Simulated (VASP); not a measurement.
# ZnO in VASP: a series of runs, part 2 of 2

VASP 6.6.1. Earlier steps stand in the parts before.

## 3. Single point, PBEsol (strained)

The input, INCAR:

```
SYSTEM = ZnO
PREC     = Accurate       ! precision mode
ENCUT    = 600            ! plane-wave cutoff, eV
EDIFF    = 1E-6           ! SCF threshold, eV
ISMEAR   = 0              ! smearing method
SIGMA    = 0.05           ! smearing width, eV
LREAL    = .False.        ! projectors in reciprocal space
LASPH    = .True.         ! aspherical terms in the spheres
NELM     = 120            ! most SCF steps
ALGO     = Normal         ! electronic algorithm
ISIF     = 2              ! what is computed and relaxed
LWAVE    = .False.        ! write WAVECAR
LCHARG   = .False.        ! write CHGCAR
GGA      = PS             ! functional
NBANDS   = 16             ! bands
GGA_COMPAT= .False.
```

The input, KPOINTS:

```
regular mesh
0
Gamma
  14 14 14
  0 0 0
```

The input, POSCAR:

```
ZnO
1.0
    0.0000000000      2.2595606207      2.2595606207
    2.2595606207      0.0000000000      2.2595606207
    2.2595606207      2.2595606207      0.0000000000
Zn O
1 1
Direct
    0.0000000000      0.0000000000      0.0000000000
    0.5000000000      0.5000000000      0.5000000000
```

Potentials or basis: VASP PAW PBE potentials, release 64 (Zn, O).

On the command line:

```bash
> cat potpaw_PBE.64/Zn/POTCAR potpaw_PBE.64/O/POTCAR > POTCAR
> mpirun -np 1 vasp_std > vasp.out
```

OUTCAR:

```text
SYSTEM = ZnO
   PREC = Accurate
   ENCUT = 600
   EDIFF = 1E-6
   ISMEAR = 0
   LREAL = .False.
   LASPH = .True.
   NELM = 120
   ISIF = 2
   GGA = PS

 ion  position               nearest neighbor table
   1  0.000  0.000  0.000-   2 2.26   2 2.26   2 2.26   2 2.26   2 2.26   2 2.26
   2  0.500  0.500  0.500-   1 2.26   1 2.26   1 2.26   1 2.26   1 2.26   1 2.26

  LATTYP: Found a face centered cubic cell.
 ALAT       =     4.5191212414

  Lattice vectors:

 A1 = (   0.0000000000,   2.2595606207,   2.2595606207)
 A2 = (   2.2595606207,   0.0000000000,   2.2595606207)
 A3 = (   2.2595606207,   2.2595606207,   0.0000000000)

Analysis of symmetry for initial positions (statically):
=====================================================================
 Subroutine PRICEL returns:
 Original cell was already a primitive cell.

 Routine SETGRP: Setting up the symmetry group for a
 face centered cubic supercell.

 Subroutine GETGRP returns: Found 48 space group operations
 (whereof 48 operations were pure point group operations)
 out of a pool of 48 trial point group operations.

The static configuration has the point symmetry O_h .

Analysis of symmetry for dynamics (positions and initial velocities):
=====================================================================
 Subroutine PRICEL returns:
 Original cell was already a primitive cell.

 Routine SETGRP: Setting up the symmetry group for a
 face centered cubic supercell.

 Subroutine GETGRP returns: Found 48 space group operations
 (whereof 48 operations were pure point group operations)
 out of a pool of 48 trial point group operations.

The dynamic configuration has the point symmetry O_h .

 Subroutine INISYM returns: Found 48 space group operations
 (whereof 48 operations are pure point group operations),
 and found     1 'primitive' translations

----------------------------------------------------------------------------------------

                                     Primitive cell
[... 106 lines left out ...]
   ISMEAR =     0;   SIGMA  =   0.05  broadening in eV -4-tet -1-fermi 0-gaus
   EFERMI_NEDOS =   21; number of points for ismear=-14 and -15
   IALGO  =     38    algorithm
   IMIX   =      4    mixing-type and parameters
     AMIX     =   0.40;   BMIX     =  1.00
     AMIX_MAG =   1.60;   BMIX_MAG =  1.00
  volume/ion in A,a.u.               =      11.54        77.85
  Fermi-wavevector in a.u.,A,eV,Ry     =   1.507064  2.847938 30.902118  2.271242
  Thomas-Fermi vector in A             =   2.617699
   LORBIT       =      0    0 simple, 1 ext, 2 COOP (PROOUT), +10 PAW based schemes
   GGA     = PS    functional components
   LHFCALC =     F    Hartree Fock is set to
   AEXX    =    0.0000 exact exchange contribution
   IVDW    =     0    specifies the selected vdW correction
   LEPSILON=     F    determine dielectric tensor
   LRPA    =     F    only Hartree local field effects (RPA)
 non-spin polarized calculation
 Gauss-broadening in eV      SIGMA  =   0.05
  energy-cutoff  :      600.00
  volume of cell :       23.07
 maximum number of plane-waves:       785
 NGX is ok and might be reduce to    28
   NGX = 13   NGY = 13   NGZ = 13

 number of electron      18.0000003 magnetization

 Free energy of the ion-electron system (eV)
  ---------------------------------------------------
  ext. energy  EPLUGINS =         0.00000000
  ---------------------------------------------------
  free energy    TOTEN  =        -9.21429229 eV

  energy without entropy =       -9.21427581  energy(sigma->0) =       -9.21428405

 E-fermi :   1.1457     XC(G=0): -11.6414

 val. band max:        1.0579573421   @ k =   0.5000   0.0000   0.0000
 cond. band min:       1.1848385532   @ k =   0.0000   0.0000   0.0000
 fundamental gap:      0.1268812111
 Fermi energy:         1.1456878508

 k-point     1 :       0.0000    0.0000    0.0000
  band No.  band energies     occupation
      1     -16.1641      2.00000
      2      -3.6114      2.00000
      3      -3.6114      2.00000
      4      -3.6114      2.00000
      5      -3.4585      2.00000
      6      -3.4585      2.00000
[... 433 lines left out ...]
      3      -3.8176      2.00000
      4      -3.7038      2.00000
      5      -3.5189      2.00000
      6      -3.3793      2.00000
[... 8 lines left out ...]
     15      22.0351      0.00000
     16      23.0596      0.00000

 [... further k-points ...]
[... 5 lines left out ...]
  --------------------------------------------------------------------------------------
  -------------------------------------------------------------------------------------
  Total       -3.1095556     -3.1095556     -3.1095556      0.0000000     -0.0000000     -0.0000000
  in kB     -215.9269883   -215.9269883   -215.9269883      0.0000000     -0.0000000     -0.0000000
  external PRESSURE =    -215.9269883 kB  Pullay stress =       0.0000000 kB

 VOLUME and BASIS-vectors are now :
 -----------------------------------------------------------------------------
  energy-cutoff  :      600.00
  volume of cell :       23.07
      direct lattice vectors                 reciprocal lattice vectors
     0.000000000  2.259560621  2.259560621    -0.221281959  0.221281959  0.221281959
     2.259560621  0.000000000  2.259560621     0.221281959 -0.221281959  0.221281959
     2.259560621  2.259560621  0.000000000     0.221281959  0.221281959 -0.221281959

 POSITION                                       TOTAL-FORCE (eV/Angst)
 -----------------------------------------------------------------------------------
      0.00000      0.00000      0.00000         0.000000     -0.000000      0.000000
      2.25956      2.25956      2.25956        -0.000000      0.000000     -0.000000
 -----------------------------------------------------------------------------------
    total drift:                                0.000000      0.000000      0.000000

  FREE ENERGIE OF THE ION-ELECTRON SYSTEM (eV)
  ---------------------------------------------------
  free  energy   TOTEN  =        -9.2142922914 eV

  energy  without entropy=       -9.2142758149  energy(sigma->0) =       -9.21428405
```

stdout:

```text
POSCAR found type information on POSCAR ZnO
 POSCAR found :  2 types and       2 ions
 scaLAPACK will be used
 -----------------------------------------------------------------------------
|                                                                             |
|                                                                             |
|     You enforced a specific xc type in the INCAR file but a different       |
|     I HOPE YOU KNOW WHAT YOU ARE DOING!                                     |
|                                                                             |
 -----------------------------------------------------------------------------

 LDA part: xc-table for (Slater+PW92), standard interpolation
 POSCAR, INCAR and KPOINTS ok, starting setup
 FFT: planning ... GRIDC
 FFT: planning ... GRID_SOFT
 FFT: planning ... GRID
 WAVECAR not read
 entering main loop
```

It took 49 s on 1 thread of Intel Xeon Platinum 8488C (Sapphire Rapids), shared host; peak memory 0.19 GiB.

Results:

```
Free energy            : -9.2143 eV
Pressure               : -21.6 GPa
Band gap on the k mesh : 0.13 eV, indirect (least direct gap 0.99 eV)
```

Caveat: the cell differs from its parent crystal (strained); the PAW data sets were made with another functional, which shifts forces and pressure a little. A k mesh can miss the band edges.

## 4. Single point, LDA

This run uses another cell than the first one, of 11.25 Å³/atom, 1.012 times its volume.

The input, INCAR:

```
  PREC = Accurate
  ENCUT = 600
  EDIFF = 1E-6
  ISMEAR = 0
  SIGMA = 0.05
  LREAL = F
  LASPH = T
  NELM = 120
  ALGO = Normal
  ISIF = 2
  LWAVE = F
  LCHARG = F
  NBANDS = 16
  GGA_COMPAT = F
```

The input, KPOINTS:

```
Automatic mesh
0
Gamma
  14 14 14
```

The input, POSCAR:

```
ZnO
1.0
    0.0000000000      2.1977098293      2.2627930893
    2.2627930893      0.0000000000      2.2627930893
    2.2627930893      2.1977098293      0.0000000000
Zn O
1 1
Direct
   -0.0138284407      0.0138284407     -0.0138284407
    0.5138284407      0.4861715593      0.5138284407
```

Potentials or basis: VASP PAW LDA potentials, release 64 (Zn, O).

On the command line:

```bash
> cat potpaw_LDA.64/Zn/POTCAR potpaw_LDA.64/O/POTCAR > POTCAR
> mpirun -np 1 vasp_std > vasp.out
```

OUTCAR:

```text
PREC = Accurate
   ENCUT = 600
   EDIFF = 1E-6
   ISMEAR = 0
   LREAL = F
   LASPH = T
   NELM = 120
   ISIF = 2

 ion  position               nearest neighbor table
   1  0.986  0.014  0.986-   2 2.08   2 2.27   2 2.27   2 2.27   2 2.27   2 2.32
   2  0.514  0.486  0.514-   1 2.08   1 2.27   1 2.27   1 2.27   1 2.27   1 2.32

  LATTYP: Found a body centered tetragonal cell.
 ALAT       =     3.2000726757
 C/A-ratio  =     1.3735374487

  Lattice vectors:

[... 193 lines left out ...]
      6      -3.5414      2.00000
[... 433 lines left out ...]
      3      -3.9378      2.00000
      4      -3.7597      2.00000
      5      -3.5735      2.00000
      6      -3.4453      2.00000
[... 8 lines left out ...]
     15      22.2274      0.00000
     16      23.3898      0.00000

 [... further k-points ...]
[... 5 lines left out ...]
  --------------------------------------------------------------------------------------
  -------------------------------------------------------------------------------------
  Total       -3.4248529     -3.1247916     -3.4248529      0.0000000      0.0000000      0.0000000
  in kB     -243.8161513   -222.4547101   -243.8161513      0.0000000      0.0000000      0.0000000
  external PRESSURE =    -236.6956709 kB  Pullay stress =       0.0000000 kB

 VOLUME and BASIS-vectors are now :
 -----------------------------------------------------------------------------
  energy-cutoff  :      600.00
  volume of cell :       22.51
      direct lattice vectors                 reciprocal lattice vectors
     0.000000000  2.197709829  2.262793089    -0.220965851  0.227509562  0.220965851
     2.262793089  0.000000000  2.262793089     0.220965851 -0.227509562  0.220965851
     2.262793089  2.197709829  0.000000000     0.220965851  0.227509562 -0.220965851

 POSITION                                       TOTAL-FORCE (eV/Angst)
 -----------------------------------------------------------------------------------
      2.26279      4.33464      2.26279         0.000000      0.108346      0.000000
      2.26279      2.25849      2.26279         0.000000     -0.108346      0.000000
 -----------------------------------------------------------------------------------
    total drift:                                0.000000     -0.000249      0.000000

  FREE ENERGIE OF THE ION-ELECTRON SYSTEM (eV)
  ---------------------------------------------------
  free  energy   TOTEN  =       -10.0324857544 eV

  energy  without entropy=      -10.0324856979  energy(sigma->0) =      -10.03248573
```

stdout:

```text
POSCAR found type information on POSCAR ZnO
 POSCAR found :  2 types and       2 ions
 scaLAPACK will be used
 LDA part: xc-table for (Slater(with rela. corr.)+CA(PZ))
 , standard interpolation
 POSCAR, INCAR and KPOINTS ok, starting setup
 FFT: planning ... GRIDC
 FFT: planning ... GRID_SOFT
 FFT: planning ... GRID
 WAVECAR not read
 entering main loop
```

It took 93 s on 1 thread of Intel Xeon Platinum 8488C (Sapphire Rapids), shared host; peak memory 0.22 GiB.

What came out:

* Free energy: -10.0325 eV
* Pressure: -23.7 GPa
* Largest force: 0.108 eV/Å
* Band gap on the k mesh: 0.26 eV, indirect (least direct gap 1.12 eV)

Forces in eV/Å, atoms in the order of the input:
```
Zn   0.000  0.108  0.000
O    0.000 -0.108  0.000
```

Levels at points of the mesh, in eV from the valence-band top:
```
           k point  band 6  band 7  band 8  band 9  band 10  band 11  band 12  band 13
(0.00, 0.00, 0.00)   -4.69   -1.00   -0.86   -0.86     0.26    16.37    16.37    17.05
(0.50, 0.00, 0.00)   -4.49   -3.63   -0.11    0.00     5.11     7.71    11.57    12.22
(0.50, 0.50, 0.00)   -4.41   -4.23   -2.25   -1.95     3.39     9.54    10.80    13.82
(0.50, 0.00, 0.50)   -4.42   -4.19   -2.23   -2.23     3.39    10.00    10.63    13.58
```

A k mesh can miss the band edges.

## 5. Summary

```tsv
level	potentials or basis	cell	gap on the mesh (eV)	pressure (GPa)
PBEsol	VASP PAW PBE potentials, release 64 (Zn, O)	a = 3.157 Å, angles 60.0°, 2 atoms	0.26	-18.4
PBEsol	VASP PAW PBE potentials, release 64 (Zn, O)	a = 3.196 Å, angles 60.0°, 2 atoms	0.13	-21.6
LDA	VASP PAW LDA potentials, release 64 (Zn, O)	a = 3.154, b = 3.200 Å, angles 59.5, 61.0, 59.5°, 2 atoms	0.26	-23.7
```

Alike in all rows: task single point; no spin polarisation; k mesh 14 × 14 × 14; cutoff (eV) 600; smearing gaussian 0.05 eV.

Caveats: the PAW data sets were made with another functional, which shifts forces and pressure a little (some runs).

Absolute energies hang on the potentials; compare differences alone.
